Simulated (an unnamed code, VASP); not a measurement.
## One calculation of Ni, two programs

File INCAR:

```
SYSTEM = Ni
ALGO = Normal ; EDIFF = 1E-7
EDIFFG = -0.005 ; ENCUT = 600
GGA = PE ; IBRION = 2
ISIF = 3 ; ISMEAR = 0
ISPIN = 2 ; LASPH = .TRUE.
LCHARG = .FALSE. ; LMAXMIX = 4
LORBIT = 11 ; LREAL = .FALSE.
LWAVE = .FALSE. ; MAGMOM = 0.59
NELM = 150 ; NSW = 100
PREC = Accurate ; SIGMA = 0.1
```

File KPOINTS:

```
k-points
0
G
  22 22 22
  0 0 0
```

POSCAR

```
Ni
1.0
   -1.3837154700      1.3837154700      1.3837154700
    1.3837154700     -1.3837154700      1.3837154700
    1.3837154700      1.3837154700     -1.3837154700
Ni
1
Direct
    0.0000000000      0.0000000000      0.0000000000
```

Input for the unnamed code:

```yaml
crystal:
  lattice:
    - [-1.38371547, 1.38371547, 1.38371547]
    - [1.38371547, -1.38371547, 1.38371547]
    - [1.38371547, 1.38371547, -1.38371547]
  atoms:
    - { symbol: Ni, position: [0.0, 0.0, 0.0], spin: 0.59 }
basis:
  ecutwfc: 420
kpoints:
  mp_grid: { grid: [22, 22, 22] }
hamiltonian:
  xc: pbe
scf:
  occupations: { method: gaussian, width: 0.1 }
output:
  forces: true
  stress: true
  eigenvalues: true
  populations: true
  write_density: true
  write_potential: true
  elf: true
  volumetric_format: npy
magnetization:
  spin_polarized: true
relax:
  adjacent_minimum: "off"
  f_tol: 0.005
  max_steps: 80
  cell: { stress_tol: 0.05 }
```

Alike in both runs: task relaxation of cell and atoms; functional PBE; k mesh 22 × 22 × 22; occupations gaussian, width 0.1 eV; collinear spin.

|  | VASP | unnamed code |
| --- | --- | --- |
| version | VASP 6.6.1 | unnamed code |
| potentials or method | VASP PAW PBE potentials, release 64 (Ni) | scalar-relativistic, plane waves, PAW |
| plane-wave cutoff (eV) | 600 | 420 |
| valence electrons in the cell | 10 | 18 |

```tsv
	VASP	unnamed code	unnamed code less VASP
gap on the k mesh at the Fermi level, each at its own relaxed structure (eV)	none	none	-
net moment per atom (μB)	0.54	0.55	+0.009
size of the moment on the site where the two differ most (μB)	0.55	0.58	+0.031
relaxed volume (Å³/atom)	10.97	10.98	+0.010
relaxed length of the cell vector where the two differ most in proportion (Å)	2.425	2.425	+0.0007
```

Site moments also hang on the region over which each program counts them. A gap of «none» marks a metal or a gap that the smearing closes. VASP's potentials hold 10 valence electrons a cell and the unnamed code's 18, so a difference there can come from the potentials and not from the codes.

Run times:

|  | unnamed code | VASP |
| --- | --- | --- |
| wall time | 16 s | not given |
| run on | 1 thread | 1 core |
| processor | AMD EPYC 9R45 (Zen 5) | AMD EPYC 9R45 (Zen 5) |
| launch command | `dft run input.yaml --threads 1 --pin off --max-ram 2560MiB --backend cpu --events-out ev --progress --plain --runs-dir out` | `mpirun -np 1 vasp_std > vasp.out` |

Each time is that of a single run on a host shared with other jobs, which can slow it. The unnamed code's time covers its whole relaxation, of 5 steps. The unnamed code was a development build. These times show the scale of the cost.
